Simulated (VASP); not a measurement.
Set up this calculation in VASP 6.6.1, as the native input.

```
Task                   : single point
Functional             : PBE
Potentials or basis    : VASP PAW PBE potentials, release 64 (Co, Si)
Cutoff                 : 600 eV
k mesh                 : 4 × 8 × 8
Occupations            : fermi-dirac, width 0.05 eV
Spin                   : no spin polarisation
Dipole correction      : no
Further INCAR settings : ALGO = Normal; EDIFF = 1e-06; NBANDS = 26
```

The structure of CoSi2 lies in POSCAR:

```
CoSi2
1.0
    0.0000000000      5.3560000000      5.3560000000
    2.6780000000      0.0000000000      2.6780000000
    2.6780000000      2.6780000000      0.0000000000
Co Si
2 4
Direct
    0.0000000000      0.0000000000      0.0000000000
    0.5000000000      0.0000000000      0.0000000000
    0.1250000000      0.2500000000      0.2500000000
    0.3750000000      0.7500000000      0.7500000000
    0.6250000000      0.2500000000      0.2500000000
    0.8750000000      0.7500000000      0.7500000000
```

These files were run (other wordings do the same):

INCAR

```
SYSTEM = CoSi2
ALGO = Normal
EDIFF = 1E-6
ENCUT = 600
GGA = PE
GGA_COMPAT = .FALSE.
ISIF = 2
ISMEAR = -1
LASPH = .TRUE.
LCHARG = .FALSE.
LREAL = .FALSE.
LWAVE = .FALSE.
NBANDS = 26
NELM = 120
PREC = Accurate
SIGMA = 0.05
```

KPOINTS

```
k-points
0
G
  4 8 8
  0 0 0
```

Potentials or basis: VASP PAW PBE potentials, release 64 (Co, Si).

Command:

```bash
$ cat potpaw_PBE.64/Co/POTCAR potpaw_PBE.64/Si/POTCAR > POTCAR
$ mpirun -np 1 vasp_std > vasp.out
```

It gave:

```json
{
 "Pressure": "0.2 GPa",
 "Band gap on the k mesh": "zero (bands 17 and 18 overlap by 3.49 eV)"
}
```

Run time: 2.9 min on 1 thread of Oxide Virtual Turin-like Processor, on a shared host, peak memory 0.23 GiB.
